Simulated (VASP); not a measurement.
# ZnC (Pm-3m) in VASP: single point with r2SCAN

Aim: the single point of ZnC with r2SCAN.

All numbers are computed with VASP 6.6.1; they aren't measurements. Logs are shortened: lines on timing, memory, paths and dates and some standing lists are left out, and cuts for length are marked.

### 1 The cell of the first run

The structure is cubic, space group Pm-3m (No. 221). The conventional cell has a = 2.719 Å, b = 2.719 Å, c = 2.719 Å, α = 90.00°, β = 90.00°, γ = 90.00°. Zn (site symmetry m-3m) has 8 C at 2.35 Å and 6 Zn at 2.72 Å within 3.1 Å. Within 3.1 Å of C (site symmetry m-3m) lie 8 Zn at 2.35 Å and 6 C at 2.72 Å.

### 2 Single point, r2SCAN

Contents of POSCAR:

```
ZnC
1.0
    2.7188530000      0.0000000000      0.0000000000
    0.0000000000      2.7188530000      0.0000000000
    0.0000000000      0.0000000000      2.7188530000
Zn C
1 1
Direct
    0.5000000000      0.5000000000      0.5000000000
    0.0000000000      0.0000000000      0.0000000000
```

Contents of INCAR.step1:

```
  ALGO = Normal
  EDIFF = 1E-5
  ENCUT = 660
  GGA = PE
  GGA_COMPAT = False
  ISMEAR = 1
  LASPH = True
  LCHARG = False
  LREAL = False
  LWAVE = True
  NBANDS = 15
  NELM = 120
  PREC = Accurate
  SIGMA = 0.1276
```

Contents of INCAR.step2:

```
  ALGO = Normal
  EDIFF = 1E-6
  ENCUT = 660
  GGA_COMPAT = False
  ISIF = 2
  ISMEAR = 1
  ISTART = 1
  LASPH = True
  LCHARG = False
  LMIXTAU = True
  LREAL = False
  LWAVE = False
  METAGGA = R2SCAN
  NBANDS = 15
  NELM = 120
  PREC = Accurate
  SIGMA = 0.1276
```

Contents of KPOINTS:

```
k-points
0
Gamma
  9 9 9
```

Potentials or basis: VASP PAW PBE potentials, release 64 (Zn, C).

Run with:

```
$ cat potpaw_PBE.64/Zn/POTCAR potpaw_PBE.64/C/POTCAR > POTCAR
$ cp INCAR.step1 INCAR
$ mpirun -np 1 vasp_std > vasp.out
$ cp INCAR.step2 INCAR
$ mpirun -np 1 vasp_std > vasp.out
```

OUTCAR:

```text
EDIFF = 1E-6
   ENCUT = 660
   ISIF = 2
   ISMEAR = 1
   ISTART = 1
   LASPH = True
   LREAL = False
   METAGGA = R2SCAN
   NELM = 120
   PREC = Accurate

 ion  position               nearest neighbor table
   1  0.500  0.500  0.500-   2 2.35   2 2.35   2 2.35   2 2.35   2 2.35   2 2.35   2 2.35   2 2.35

   2  0.000  0.000  0.000-   1 2.35   1 2.35   1 2.35   1 2.35   1 2.35   1 2.35   1 2.35   1 2.35

  LATTYP: Found a simple cubic cell.
 ALAT       =     2.7188530000

  Lattice vectors:

 A1 = (   2.7188530000,   0.0000000000,   0.0000000000)
 A2 = (   0.0000000000,   2.7188530000,   0.0000000000)
 A3 = (   0.0000000000,   0.0000000000,   2.7188530000)

Analysis of symmetry for initial positions (statically):
=====================================================================
 Subroutine PRICEL returns:
 Original cell was already a primitive cell.

 Routine SETGRP: Setting up the symmetry group for a
 simple cubic supercell.

 Subroutine GETGRP returns: Found 48 space group operations
 (whereof 48 operations were pure point group operations)
 out of a pool of 48 trial point group operations.

The static configuration has the point symmetry O_h .

Analysis of symmetry for dynamics (positions and initial velocities):
=====================================================================
 Subroutine PRICEL returns:
 Original cell was already a primitive cell.

 Routine SETGRP: Setting up the symmetry group for a
 simple cubic supercell.

 Subroutine GETGRP returns: Found 48 space group operations
 (whereof 48 operations were pure point group operations)
 out of a pool of 48 trial point group operations.

The dynamic configuration has the point symmetry O_h .

 Subroutine INISYM returns: Found 48 space group operations
 (whereof 48 operations are pure point group operations),
 and found     1 'primitive' translations

----------------------------------------------------------------------------------------

                                     Primitive cell

  volume of cell :      20.0982

  direct lattice vectors                    reciprocal lattice vectors
     2.718853000  0.000000000  0.000000000     0.367802158  0.000000000  0.000000000
     0.000000000  2.718853000  0.000000000     0.000000000  0.367802158  0.000000000
     0.000000000  0.000000000  2.718853000     0.000000000  0.000000000  0.367802158

  length of vectors
     2.718853000  2.718853000  2.718853000     0.367802158  0.367802158  0.367802158

  position of ions in fractional coordinates (direct lattice)
     0.500000000  0.500000000  0.500000000
     0.000000000  0.000000000  0.000000000

  ion indices of the primitive-cell ions
   primitive index   ion index
                 1           1
                 2           2

----------------------------------------------------------------------------------------

 KPOINTS: k-points

Automatic generation of k-mesh.
 Grid dimensions read from file:
 generate k-points for:    9    9    9

 Generating k-lattice:

  Cartesian coordinates                     Fractional coordinates (reciprocal lattice)
     0.040866906  0.000000000  0.000000000     0.111111111  0.000000000  0.000000000
     0.000000000  0.040866906  0.000000000     0.000000000  0.111111111  0.000000000
     0.000000000  0.000000000  0.040866906     0.000000000  0.000000000  0.111111111

  Length of vectors
     0.040866906  0.040866906  0.040866906

  Shift w.r.t. Gamma in fractional coordinates (k-lattice)
     0.000000000  0.000000000  0.000000000

 Subroutine IBZKPT returns following result:
 ===========================================

 Found     35 irreducible k-points:

 Following reciprocal coordinates:
            Coordinates               Weight
  0.000000  0.000000  0.000000      1.000000
  0.111111  0.000000  0.000000      6.000000
  0.222222  0.000000  0.000000      6.000000
  0.333333  0.000000  0.000000      6.000000
  0.444444  0.000000  0.000000      6.000000
  0.111111  0.111111  0.000000     12.000000
[... 16 lines left out ...]
  0.333333  0.333333  0.111111     24.000000
  0.444444  0.333333  0.111111     48.000000
 [... further k-points ...]
   k-points           NKPTS =     35   k-points in BZ     NKDIM =     35   number of bands    NBANDS=     15
   number of dos      NEDOS =    301   number of ions     NIONS =      2
   total plane-waves  NPLWV =  13824
   dimension x,y,z NGX =    24 NGY =   24 NGZ =   24
   dimension x,y,z NGXF=    48 NGYF=   48 NGZF=   48
   ions per type =               1   1
   NGX,Y,Z   is equivalent  to a cutoff of  14.67, 14.67, 14.67 a.u.
   NGXF,Y,Z  is equivalent  to a cutoff of  29.35, 29.35, 29.35 a.u.
 SYSTEM =  unknown system
   PREC   = accura    normal or accurate (medium, high low for compatibility)
   ISTART =      1    job   : 0-new  1-cont  2-samecut
   ICHARG =      0    charge: 1-file 2-atom 10-const
   ISPIN  =      1    spin polarized calculation?
   LNONCOLLINEAR =      F non collinear calculations
   LSORBIT =      F    spin-orbit coupling
   LASPH  =      T    aspherical Exc in radial PAW
   ENCUT  =  660.0 eV  48.51 Ry    6.96 a.u.   5.70  5.70  5.70*2*pi/ulx,y,z
   NELM   =    120;   NELMIN=  2; NELMDL=  0     # of ELM steps
   EDIFF  = 0.1E-05   stopping-criterion for ELM
   LREAL  =      F    real-space projection
   EDIFFG = 0.1E-04   stopping-criterion for IOM
   NSW    =      0    number of steps for IOM
   IBRION =     -1    ionic relax: 0-MD 1-quasi-New 2-CG
   NFREE  =      0    steps in history (QN), initial steepest desc. (CG)
   ISIF   =      2    stress and relaxation
   ISYM   =      2    0-nonsym 1-usesym 2-fastsym
   POTIM  = 0.5000    time-step for ionic-motion
   TEBEG  =    0.0;   TEEND  =   0.0 temperature during run
   PSTRESS=    0.0 pullay stress
   NELECT =      16.0000    total number of electrons
   NUPDOWN=      -1.0000    fix difference up-down
   EMIN   =  10.00;   EMAX   =-10.00  energy-range for DOS
   EFERMI =   0.00;   METHOD = LEGACY
   ISMEAR =     1;   SIGMA  =   0.13  broadening in eV -4-tet -1-fermi 0-gaus
   EFERMI_NEDOS =   21; number of points for ismear=-14 and -15
   IALGO  =     38    algorithm
   IMIX   =      4    mixing-type and parameters
     AMIX     =   0.40;   BMIX     =  1.00
     AMIX_MAG =   1.60;   BMIX_MAG =  1.00
  volume/ion in A,a.u.               =      10.05        67.81
  Fermi-wavevector in a.u.,A,eV,Ry     =   1.517268  2.867222 31.322021  2.302104
  Thomas-Fermi vector in A             =   2.626547
   LORBIT       =      0    0 simple, 1 ext, 2 COOP (PROOUT), +10 PAW based schemes
   METAGGA = R2SCAN    functional components
   LHFCALC =     F    Hartree Fock is set to
   AEXX    =    0.0000 exact exchange contribution
   IVDW    =     0    specifies the selected vdW correction
   LEPSILON=     F    determine dielectric tensor
   LRPA    =     F    only Hartree local field effects (RPA)
 non-spin polarized calculation
 Methfessel and Paxton  Order N= 1 SIGMA  =   0.13
  energy-cutoff  :      660.00
  volume of cell :       20.10
 maximum number of plane-waves:       785
 NGX is ok and might be reduce to    24

 number of electron      15.9999983 magnetization

 Free energy of the ion-electron system (eV)
  ---------------------------------------------------
  ext. energy  EPLUGINS =         0.00000000
  ---------------------------------------------------
  free energy    TOTEN  =       -15.02814117 eV

  energy without entropy =      -15.02763423  energy(sigma->0) =      -15.02797219

 E-fermi :   4.9735     XC(G=0): -13.5015

 val. band max:        4.9209907326   @ k =   0.2222   0.1111   0.0000
 cond. band min:       5.3241377704   @ k =   0.2222   0.1111   0.1111
 fundamental gap:      0.4031470378
 Fermi energy:         4.9735248195

 k-point     1 :       0.0000    0.0000    0.0000
  band No.  band energies     occupation
      1     -10.5342      2.00000
      2      -3.2554      2.00000
      3      -3.2554      2.00000
      4      -2.2551      2.00000
      5      -2.2551      2.00000
      6      -2.2551      2.00000
      7       5.4113     -0.00001
      8       5.4113     -0.00001
      9       5.4113     -0.00001
     10       9.5170      0.00000
     11      16.5924      0.00000
     12      16.5924      0.00000
     13      23.6314      0.00000
     14      23.6314      0.00000
     15      23.6314      0.00000

 k-point     2 :       0.1111    0.0000    0.0000
  band No.  band energies     occupation
      1     -10.3119      2.00000
      2      -3.2386      2.00000
      3      -3.2240      2.00000
      4      -2.3186      2.00000
      5      -2.3186      2.00000
      6      -2.2508      2.00000
      7       4.0971      2.00000
      8       5.6182     -0.00000
      9       5.6182     -0.00000
     10      10.2116      0.00000
     11      16.7753      0.00000
     12      17.1152      0.00000
     13      23.0329      0.00000
     14      23.0329      0.00000
     15      23.6450      0.00000

 k-point     3 :       0.2222    0.0000    0.0000
  band No.  band energies     occupation
      1      -9.6613      2.00000
      2      -3.2055      2.00000
      3      -3.1958      2.00000
      4      -2.4716      2.00000
      5      -2.4716      2.00000
      6      -2.2399      2.00000
      7       1.7796      2.00000
      8       6.1675     -0.00000
      9       6.1675     -0.00000
     10      11.1888      0.00000
     11      17.3236      0.00000
     12      17.3667      0.00000
     13      21.5100      0.00000
     14      21.5100      0.00000
     15      24.9241      0.00000

 k-point     4 :       0.3333    0.0000    0.0000
  band No.  band energies     occupation
      1      -8.6534      2.00000
      2      -3.4968      2.00000
      3      -3.1468      2.00000
      4      -2.6336      2.00000
      5      -2.6336      2.00000
      6      -2.2275      2.00000
      7      -0.1619      2.00000
      8       6.8561     -0.00000
      9       6.8561     -0.00000
     10      12.1477      0.00000
     11      16.3133      0.00000
     12      18.2140      0.00000
     13      19.8265      0.00000
     14      19.8265      0.00000
     15      25.0726      0.00000
[... 307 lines left out ...]
 k-point    22 :       0.4444    0.2222    0.1111
  band No.  band energies     occupation
      1      -6.9368      2.00000
      2      -3.5674      2.00000
      3      -2.9150      2.00000
      4      -2.8429      2.00000
      5      -2.3899      2.00000
      6      -2.2511      2.00000
      7      -0.6919      2.00000
      8       4.1833      2.00000
      9       6.6688     -0.00000
     10      10.7029      0.00000
     11      15.1522      0.00000
     12      15.7984      0.00000
     13      21.3843      0.00000
     14      22.4019      0.00000
     15      26.7472      0.00000

 k-point    23 :       0.3333    0.3333    0.1111
  band No.  band energies     occupation
      1      -7.0638      2.00000
      2      -3.2295      2.00000
      3      -2.7750      2.00000
      4      -2.7256      2.00000
      5      -2.4071      2.00000
      6      -2.2888      2.00000
      7       1.2972      2.00000
      8       1.4455      2.00000
      9       6.5967     -0.00000
     10       9.7242      0.00000
     11      15.1192      0.00000
     12      16.8482      0.00000
     13      20.8685      0.00000
     14      23.3312      0.00000
     15      26.3890      0.00000

 k-point    24 :       0.4444    0.3333    0.1111
  band No.  band energies     occupation
      1      -6.4714      2.00000
      2      -3.1772      2.00000
      3      -2.8495      2.00000
      4      -2.7079      2.00000
      5      -2.3244      2.00000
      6      -1.9102      2.00000
      7      -0.2578      2.00000
      8       2.0773      2.00000
      9       6.8978     -0.00000
     10       8.1863      0.00000
     11      15.4699      0.00000
     12      16.1983      0.00000
     13      21.7020      0.00000
     14      23.1495      0.00000
     15      26.5461      0.00000

 [... further k-points ...]
[... 5 lines left out ...]
  --------------------------------------------------------------------------------------
  -------------------------------------------------------------------------------------
  Total        0.3429042      0.3429042      0.3429042     -0.0000000     -0.0000000      0.0000000
  in kB       27.3354523     27.3354523     27.3354523     -0.0000000     -0.0000000      0.0000000
  external PRESSURE =      27.3354523 kB  Pullay stress =       0.0000000 kB

 VOLUME and BASIS-vectors are now :
 -----------------------------------------------------------------------------
  energy-cutoff  :      660.00
  volume of cell :       20.10
      direct lattice vectors                 reciprocal lattice vectors
     2.718853000  0.000000000  0.000000000     0.367802158  0.000000000  0.000000000
     0.000000000  2.718853000  0.000000000     0.000000000  0.367802158  0.000000000
     0.000000000  0.000000000  2.718853000     0.000000000  0.000000000  0.367802158

 POSITION                                       TOTAL-FORCE (eV/Angst)
 -----------------------------------------------------------------------------------
      1.35943      1.35943      1.35943         0.000000      0.000000      0.000000
      0.00000      0.00000      0.00000         0.000000      0.000000      0.000000
 -----------------------------------------------------------------------------------
    total drift:                                0.000000     -0.000000     -0.000000

  FREE ENERGIE OF THE ION-ELECTRON SYSTEM (eV)
  ---------------------------------------------------
  free  energy   TOTEN  =       -15.0281411678 eV

  energy  without entropy=      -15.0276342309  energy(sigma->0) =      -15.02797219
```

Wall time 31 s (1 thread of Intel Xeon (Emerald Rapids), shared host); peak memory 0.15 GiB.

Results:

| Quantity | Value |
| --- | --- |
| Free energy | -15.0281 eV |
| Pressure | 2.7 GPa |
| Band gap on the k mesh | zero (bands 8 and 9 overlap by 4.02 eV) |

Caveat: the PAW data sets were made with another functional, which shifts forces and pressure a little.

The gap in the log of VASP goes by the Fermi energy; the results here count the filled bands.